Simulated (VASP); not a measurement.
# WS2 in VASP: notebook

WS2 is run at these levels: PBE; tasks: single point.

All numbers are computed with VASP 6.6.1; they aren't measurements. Logs are shortened: lines on timing, memory, paths and dates and some standing lists are left out, and cuts for length are marked.

## Step 1: The cell of the first run

The typed cell holds 6 atoms: a = 2.997 Å, b = 3.170 Å, c = 15.095 Å, α = 90.00°, β = 90.00°, γ = 118.13°.

## Step 2: Single point, PBE (uniaxial strain along a: -6.0 %, then relaxed in part)

INCAR

```
SYSTEM = WS2
  ALGO = Normal
  EDIFF = 1E-6
  ENCUT = 520
  GGA = PE
  ISIF = 2
  ISMEAR = 0
  LASPH = .TRUE.
  LCHARG = .TRUE.
  LELF = .TRUE.
  LREAL = .FALSE.
  LVHAR = .TRUE.
  LWAVE = .FALSE.
  NBANDS = 35
  NELM = 60
  PREC = Accurate
  SIGMA = 0.02
```

KPOINTS

```
k-points
0
G
  12 12 2
  0 0 0
```

POSCAR

```
WS2
1.0
    2.9965079790      0.0020006444      0.0000000000
   -1.4963831406      2.7941170597      0.0000000000
    0.0000000000      0.0000000000     15.0953438012
W S
2 4
Direct
    0.3356614321      0.6715241938      0.2500000000
    0.6643385679      0.3284758062      0.7500000000
    0.3347919434      0.6697600891      0.6441569861
    0.6652080566      0.3302399109      0.1441569861
    0.3347919434      0.6697600891      0.8558430139
    0.6652080566      0.3302399109      0.3558430139
```

Potentials or basis: VASP PAW PBE potentials, release 64 (W_sv, S).

Launch:

```console
> cat potpaw_PBE.64/W_sv/POTCAR potpaw_PBE.64/S/POTCAR > POTCAR
> mpirun -np 1 vasp_std > vasp.out
```

OUTCAR:

```text
SYSTEM = WS2
   EDIFF = 1E-6
   ENCUT = 520
   GGA = PE
   ISIF = 2
   ISMEAR = 0
   LASPH = .TRUE.
   LREAL = .FALSE.
   NELM = 60
   PREC = Accurate

 ion  position               nearest neighbor table
   1  0.336  0.672  0.250-   4 2.39   6 2.39   4 2.39   6 2.39   4 2.44   6 2.44
   2  0.664  0.328  0.750-   3 2.39   5 2.39   3 2.39   5 2.39   3 2.44   5 2.44
   3  0.335  0.670  0.644-   2 2.39   2 2.39   2 2.44
   4  0.665  0.330  0.144-   1 2.39   1 2.39   1 2.44
   5  0.335  0.670  0.856-   2 2.39   2 2.39   2 2.44
   6  0.665  0.330  0.356-   1 2.39   1 2.39   1 2.44

  LATTYP: Found a simple monoclinic cell.
 ALAT       =     2.9965086469
 B/A-ratio  =     5.0376439984
 C/A-ratio  =     1.0577584724
 COS(beta)  =    -0.4715186729

  Lattice vectors:

 A1 = (   2.9965079790,   0.0020006444,   0.0000000000)
 A2 = (   0.0000000000,   0.0000000000, -15.0953438012)
 A3 = (  -1.4963831406,   2.7941170597,   0.0000000000)

Analysis of symmetry for initial positions (statically):
=====================================================================
 Subroutine PRICEL returns:
 Original cell was already a primitive cell.

 Routine SETGRP: Setting up the symmetry group for a
 simple monoclinic supercell.

 Subroutine GETGRP returns: Found  4 space group operations
 (whereof  2 operations were pure point group operations)
 out of a pool of  4 trial point group operations.

The static configuration has the point symmetry S_2 .
 The point group associated with its full space group is C_2h.

Analysis of symmetry for dynamics (positions and initial velocities):
=====================================================================
 Subroutine PRICEL returns:
 Original cell was already a primitive cell.

 Routine SETGRP: Setting up the symmetry group for a
 simple monoclinic supercell.

 Subroutine GETGRP returns: Found  4 space group operations
 (whereof  2 operations were pure point group operations)
 out of a pool of  4 trial point group operations.

The dynamic configuration has the point symmetry S_2 .
 The point group associated with its full space group is C_2h.

 Subroutine INISYM returns: Found  4 space group operations
 (whereof  2 operations are pure point group operations),
 and found     1 'primitive' translations

----------------------------------------------------------------------------------------

                                     Primitive cell

  volume of cell :     126.4324

  direct lattice vectors                    reciprocal lattice vectors
     2.996507979  0.002000644  0.000000000     0.333602504  0.178660075  0.000000000
    -1.496383141  2.794117060  0.000000000    -0.000238866  0.357766888  0.000000000
     0.000000000  0.000000000 15.095343801     0.000000000  0.000000000  0.066245593

  length of vectors
     2.996508647  3.169582409 15.095343801     0.378431041  0.357766968  0.066245593

  position of ions in fractional coordinates (direct lattice)
     0.335661432  0.671524194  0.250000000
     0.664338568  0.328475806  0.750000000
     0.334791943  0.669760089  0.644156986
     0.665208057  0.330239911  0.144156986
     0.334791943  0.669760089  0.855843014
     0.665208057  0.330239911  0.355843014

  ion indices of the primitive-cell ions
   primitive index   ion index
                 1           1
                 2           2
                 3           3
                 4           4
                 5           5
                 6           6

----------------------------------------------------------------------------------------

 KPOINTS: k-points

Automatic generation of k-mesh.
 Grid dimensions read from file:
 generate k-points for:   12   12    2

 Generating k-lattice:

  Cartesian coordinates                     Fractional coordinates (reciprocal lattice)
     0.027800209  0.014888340  0.000000000     0.083333333  0.000000000  0.000000000
    -0.000019906  0.029813907  0.000000000     0.000000000  0.083333333  0.000000000
     0.000000000  0.000000000  0.033122796     0.000000000  0.000000000  0.500000000

  Length of vectors
     0.031535920  0.029813914  0.033122796

  Shift w.r.t. Gamma in fractional coordinates (k-lattice)
     0.000000000  0.000000000  0.000000000

 Subroutine IBZKPT returns following result:
 ===========================================

 Found    148 irreducible k-points:

 Following reciprocal coordinates:
            Coordinates               Weight
  0.000000  0.000000  0.000000      1.000000
  0.083333  0.000000  0.000000      2.000000
  0.166667  0.000000  0.000000      2.000000
  0.250000  0.000000  0.000000      2.000000
  0.333333  0.000000  0.000000      2.000000
  0.416667  0.000000  0.000000      2.000000
[... 16 lines left out ...]
  0.250000  0.166667  0.000000      2.000000
  0.333333  0.166667  0.000000      2.000000
 [... further k-points ...]
   k-points           NKPTS =    148   k-points in BZ     NKDIM =    148   number of bands    NBANDS=     35
   number of dos      NEDOS =    301   number of ions     NIONS =      6
   total plane-waves  NPLWV =  64512
   dimension x,y,z NGX =    24 NGY =   24 NGZ =  112
   dimension x,y,z NGXF=    48 NGYF=   48 NGZF=  224
   ions per type =               2   4
   NGX,Y,Z   is equivalent  to a cutoff of  13.32, 12.59, 12.33 a.u.
   NGXF,Y,Z  is equivalent  to a cutoff of  26.63, 25.18, 24.67 a.u.
 SYSTEM =  WS2
   PREC   = accura    normal or accurate (medium, high low for compatibility)
   ISTART =      0    job   : 0-new  1-cont  2-samecut
   ICHARG =      2    charge: 1-file 2-atom 10-const
   ISPIN  =      1    spin polarized calculation?
   LNONCOLLINEAR =      F non collinear calculations
   LSORBIT =      F    spin-orbit coupling
   LASPH  =      T    aspherical Exc in radial PAW
   ENCUT  =  520.0 eV  38.22 Ry    6.18 a.u.   5.57  5.89 28.07*2*pi/ulx,y,z
   NELM   =     60;   NELMIN=  2; NELMDL= -5     # of ELM steps
   EDIFF  = 0.1E-05   stopping-criterion for ELM
   LREAL  =      F    real-space projection
   EDIFFG = 0.1E-04   stopping-criterion for IOM
   NSW    =      0    number of steps for IOM
   IBRION =     -1    ionic relax: 0-MD 1-quasi-New 2-CG
   NFREE  =      0    steps in history (QN), initial steepest desc. (CG)
   ISIF   =      2    stress and relaxation
   ISYM   =      2    0-nonsym 1-usesym 2-fastsym
   POTIM  = 0.5000    time-step for ionic-motion
   TEBEG  =    0.0;   TEEND  =   0.0 temperature during run
   PSTRESS=    0.0 pullay stress
   NELECT =      52.0000    total number of electrons
   NUPDOWN=      -1.0000    fix difference up-down
   EMIN   =  10.00;   EMAX   =-10.00  energy-range for DOS
   EFERMI =   0.00;   METHOD = LEGACY
   ISMEAR =     0;   SIGMA  =   0.02  broadening in eV -4-tet -1-fermi 0-gaus
   EFERMI_NEDOS =   21; number of points for ismear=-14 and -15
   IALGO  =     38    algorithm
   IMIX   =      4    mixing-type and parameters
     AMIX     =   0.40;   BMIX     =  1.00
     AMIX_MAG =   1.60;   BMIX_MAG =  1.00
  volume/ion in A,a.u.               =      21.07       142.20
  Fermi-wavevector in a.u.,A,eV,Ry     =   1.217465  2.300675 20.166844  1.482221
  Thomas-Fermi vector in A             =   2.352785
   LORBIT       =      0    0 simple, 1 ext, 2 COOP (PROOUT), +10 PAW based schemes
   GGA     = PE    functional components
   LHFCALC =     F    Hartree Fock is set to
   AEXX    =    0.0000 exact exchange contribution
   IVDW    =     0    specifies the selected vdW correction
   LEPSILON=     F    determine dielectric tensor
   LRPA    =     F    only Hartree local field effects (RPA)
 non-spin polarized calculation
 Gauss-broadening in eV      SIGMA  =   0.02
  energy-cutoff  :      520.00
  volume of cell :      126.43
 maximum number of plane-waves:      3476
 NGX is ok and might be reduce to    24

 number of electron      52.0000001 magnetization

 Free energy of the ion-electron system (eV)
  ---------------------------------------------------
  ext. energy  EPLUGINS =         0.00000000
  ---------------------------------------------------
  free energy    TOTEN  =       -47.03550245 eV

  energy without entropy =      -47.03550245  energy(sigma->0) =      -47.03550245

 E-fermi :   5.1874     XC(G=0):  -9.6301

 val. band max:        4.9223389257   @ k =   0.3333   0.3333   0.0000
 cond. band min:       6.5639950811   @ k =  -0.3333   0.1667   0.0000
 fundamental gap:      1.6416561554
 Fermi energy:         5.1874387711

 k-point     1 :       0.0000    0.0000    0.0000
  band No.  band energies     occupation
      1     -69.0647      2.00000
      2     -69.0646      2.00000
      3     -33.3594      2.00000
      4     -33.3594      2.00000
      5     -33.1936      2.00000
      6     -33.1936      2.00000
[... 27 lines left out ...]
     34       8.4323      0.00000
     35      10.2208      0.00000

 k-point     2 :       0.0833    0.0000    0.0000
  band No.  band energies     occupation
      1     -69.0628      2.00000
      2     -69.0628      2.00000
      3     -33.3535      2.00000
      4     -33.3535      2.00000
      5     -33.2033      2.00000
      6     -33.2032      2.00000
[... 27 lines left out ...]
     34       8.1585      0.00000
     35      10.6534      0.00000

 k-point     3 :       0.1667    0.0000    0.0000
  band No.  band energies     occupation
      1     -69.0577      2.00000
      2     -69.0577      2.00000
      3     -33.3376      2.00000
      4     -33.3376      2.00000
      5     -33.2371      2.00000
      6     -33.2370      2.00000
[... 27 lines left out ...]
     34       8.6043      0.00000
     35      11.2446      0.00000
[... 723 lines left out ...]
 k-point    23 :       0.2500    0.1667    0.0000
  band No.  band energies     occupation
      1     -69.0447      2.00000
      2     -69.0447      2.00000
      3     -33.4254      2.00000
      4     -33.4254      2.00000
      5     -33.2935      2.00000
      6     -33.2935      2.00000
[... 27 lines left out ...]
     34       9.8713      0.00000
     35      12.2587      0.00000

 k-point    24 :       0.3333    0.1667    0.0000
  band No.  band energies     occupation
      1     -69.0393      2.00000
      2     -69.0393      2.00000
      3     -33.4688      2.00000
      4     -33.4688      2.00000
      5     -33.3008      2.00000
      6     -33.3008      2.00000
[... 27 lines left out ...]
     34       9.9091      0.00000
     35      11.3859      0.00000

 [... further k-points ...]
[... 5 lines left out ...]
  --------------------------------------------------------------------------------------
  -------------------------------------------------------------------------------------
  Total       11.1833854     -0.0852991     -0.0208212     -0.0813198      0.0000000      0.0000000
  in kB      141.7181811     -1.0809274     -0.2638508     -1.0305009      0.0000000      0.0000000
  external PRESSURE =      46.7911343 kB  Pullay stress =       0.0000000 kB

 VOLUME and BASIS-vectors are now :
 -----------------------------------------------------------------------------
  energy-cutoff  :      520.00
  volume of cell :      126.43
      direct lattice vectors                 reciprocal lattice vectors
     2.996507979  0.002000644  0.000000000     0.333602504  0.178660075  0.000000000
    -1.496383141  2.794117060  0.000000000    -0.000238866  0.357766888  0.000000000
     0.000000000  0.000000000 15.095343801     0.000000000  0.000000000  0.066245593

 POSITION                                       TOTAL-FORCE (eV/Angst)
 -----------------------------------------------------------------------------------
      0.00095      1.87699      3.77384         0.000727     -0.002914      0.000000
      1.49917      0.91913     11.32151        -0.000727      0.002914      0.000000
      0.00099      1.87206      9.72377         0.000370     -0.001472     -0.003513
      1.49914      0.92406      2.17610        -0.000370      0.001472     -0.003513
      0.00099      1.87206     12.91924         0.000370     -0.001472      0.003513
      1.49914      0.92406      5.37157        -0.000370      0.001472      0.003513
 -----------------------------------------------------------------------------------
    total drift:                               -0.000000      0.000000     -0.000000

  FREE ENERGIE OF THE ION-ELECTRON SYSTEM (eV)
  ---------------------------------------------------
  free  energy   TOTEN  =       -47.0355024500 eV

  energy  without entropy=      -47.0355024500  energy(sigma->0) =      -47.03550245
```

It took 9.3 min on 1 thread of Intel Xeon Platinum 8259CL at 2.50GHz (Skylake/Cascade Lake), shared host; peak memory 0.61 GiB.

What came out:

```yaml
Free_energy: -47.0355 eV
Pressure: 4.7 GPa
Largest_force: 0.004 eV/Å
Band_gap_on_the_k_mesh: 1.64 eV (least direct gap 2.12 eV)
```

Forces on the atoms (eV/Å):
```
W    0.001 -0.003  0.000
W   -0.001  0.003  0.000
S    0.000 -0.001 -0.004
S    0.000  0.001 -0.004
S    0.000 -0.001  0.004
S    0.000  0.001  0.004
```

Levels at points of the mesh, in eV from the valence-band top:
```
           k point  band 24  band 25  band 26  band 27  band 28  band 29
(0.00, 0.00, 0.00)    -1.10    -0.63    -0.23     2.64     2.65     2.78
(0.50, 0.00, 0.00)    -1.37    -0.92    -0.91     2.88     2.89     3.52
(0.00, 0.50, 0.00)    -1.34    -0.55    -0.54     3.11     3.11     3.36
(0.50, 0.50, 0.00)    -1.39    -0.91    -0.91     2.90     2.91     3.51
(0.00, 0.00, 0.50)    -1.10    -0.40    -0.40     2.65     2.65     2.78
(0.50, 0.00, 0.50)    -1.38    -0.92    -0.92     2.89     2.89     3.57
(0.00, 0.50, 0.50)    -1.35    -0.55    -0.55     3.11     3.11     3.38
(0.50, 0.50, 0.50)    -1.39    -0.91    -0.91     2.90     2.90     3.57
```

Caveat: the cell differs from its parent crystal (uniaxial strain along a: -6.0 %, then relaxed in part); the stress differs along the axes, from -0 to 14 GPa; spin-orbit coupling is left out, which moves the levels of the heavy elements; this functional lacks dispersion, which binds layers or chains, so the pressure and a relaxed spacing across them are unreliable. A k mesh can miss the band edges.

(Continued in part 2 of 2.)
